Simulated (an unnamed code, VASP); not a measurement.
## One calculation of NaLaMnMoO6, two programs

```
Na La Mn Mo O
1.0
     0.00000    3.93835    3.93835
     3.93835    0.00000    3.93835
     3.93835    3.93835    0.00000
Na La Mn Mo O
1 1 1 1 6
Direct
  0.25000 0.25000 0.25000
  0.75000 0.75000 0.75000
  0.50000 0.50000 0.50000
  0.00000 0.00000 0.00000
  0.74662 0.25338 0.25338
  0.25338 0.25338 0.74662
  0.25338 0.74662 0.25338
  0.74662 0.25338 0.74662
  0.74662 0.74662 0.25338
  0.25338 0.74662 0.74662
```

Alike in both runs: task single point; functional PBE; k mesh 6 × 6 × 6; occupations fermi-dirac, width 0.05 eV; collinear spin.

|  | VASP | unnamed code |
| --- | --- | --- |
| version | VASP 6.6.1 | unnamed code |
| potentials or method | VASP PAW PBE potentials, release 64 (Na_pv, La, Mn_pv, Mo_sv, O) | unnamed-code PAW |
| plane-wave cutoff (eV) | 520 | 420 |
| valence electrons in the cell | 81 | 85 |

|  | VASP | unnamed code | unnamed code less VASP |
| --- | --- | --- | --- |
| gap on the k mesh at the Fermi level (eV) | none | none | - |
| pressure (GPa) | -8.6 | -8.9 | -0.34 |
| rms of the force components (eV/Å) | 0.181 | 0.152 | -0.0296 |
| net moment per atom (μB) | 0.16 | 0.15 | -0.006 |
| size of the moment on the site where the two differ most (μB) | 0.79 | 0.52 | -0.267 |

Site moments also hang on the region over which each program counts them. Atom by atom the forces differ by 0.030 eV/Å (rms over components). A gap of «none» marks a metal or a gap that the smearing closes. With one functional, cell and mesh, what is left measures potentials, basis and numerics. VASP's potentials hold 81 valence electrons a cell and the unnamed code's 85, so a difference there can come from the potentials and not from the codes.

Spin-orbit coupling is off throughout.

Cost of the runs:

- unnamed code: 7 s of wall time on 8 threads of an Arm Neoverse V1, started by `dft run input.yaml --threads 8 --pin off --max-ram 20480MiB --backend cpu --events-out ev --progress --plain --runs-dir out`.

Each run was timed once on a host shared with other jobs, which can slow it. A time includes anything else that the run computed. The unnamed code was a development build. These times show the scale of the cost.
